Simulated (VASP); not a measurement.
Input of a VASP 6.6.1 run:

The input POSCAR:

```
BAs
1.0
    0.0000000000      4.7837352089      4.7837352089
    4.7837352089      0.0000000000      4.7837352089
    4.7837352089      4.7837352089      0.0000000000
B As
8 8
Direct
    0.0095672101     -0.0032510161      0.0032754739
   -0.0113163663      0.0171091201      0.4885123022
   -0.0060611632      0.5152379662     -0.0012141140
   -0.0181534922      0.5028197413      0.5207364938
    0.4915134089      0.0006655887      0.0040472558
    0.5125674589     -0.0223795832      0.4951212591
    0.4852611816      0.4975478148      0.0098502526
    0.4896364238      0.4757132033      0.5195239476
    0.1191352521      0.1253734736      0.1294823967
    0.1284753384      0.1224235821      0.6227723463
    0.1300865271      0.6216714283      0.1235782237
    0.1195032699      0.6267851102      0.6204287801
    0.6272169903      0.1299221158      0.1223913897
    0.6254791223      0.1254016942      0.6253984323
    0.6324696849      0.6199432808      0.1314348459
    0.6244130098      0.6308654991      0.6187634496
```

INCAR.step1

```
SYSTEM = BAs
PREC = Accurate ; ENCUT = 520
ISMEAR = -1 ; SIGMA = 0.069
LREAL = Auto ; LASPH = .True.
NELM = 100 ; NBANDS = 46
GGA = PE ; ALGO = Normal
EDIFF = 1E-4 ; LWAVE = .True.
LCHARG = .False.
```

Contents of INCAR.step2:

```
SYSTEM = BAs
PREC = Accurate ; ENCUT = 520
EDIFF = 1E-6 ; ISMEAR = -1
SIGMA = 0.069 ; LREAL = Auto
LASPH = .True. ; NELM = 100
ALGO = Normal ; ISIF = 2
LWAVE = .False. ; LCHARG = .False.
METAGGA = R2SCAN ; LMIXTAU = .True.
NBANDS = 46 ; ISTART = 1
```

KPOINTS

```
regular mesh
0
Gamma
  2 2 2
  0 0 0
```

Potentials or basis: VASP PAW PBE potentials, release 64 (B, As).

The run is started by

```bash
$ cat potpaw_PBE.64/B/POTCAR potpaw_PBE.64/As/POTCAR > POTCAR
$ cp INCAR.step1 INCAR
$ mpirun -np 1 vasp_std > vasp.out
$ cp INCAR.step2 INCAR
$ mpirun -np 1 vasp_std > vasp.out
```

(1) Estimate the band gap on the k mesh.

(2) Predict the largest force.

## Answers

(1) 0.88 eV, direct.

(2) 3.309 eV/Å.

Caveat: the k points lie up to 0.57 Å⁻¹ apart; the PAW data sets were made with another functional, which shifts forces and pressure a little.

The r2SCAN single point behind this (16 atoms in its input) took 5.6 min on one MPI rank of AMD EPYC 7R13 (Zen 3). The host was shared, so the time is rough.
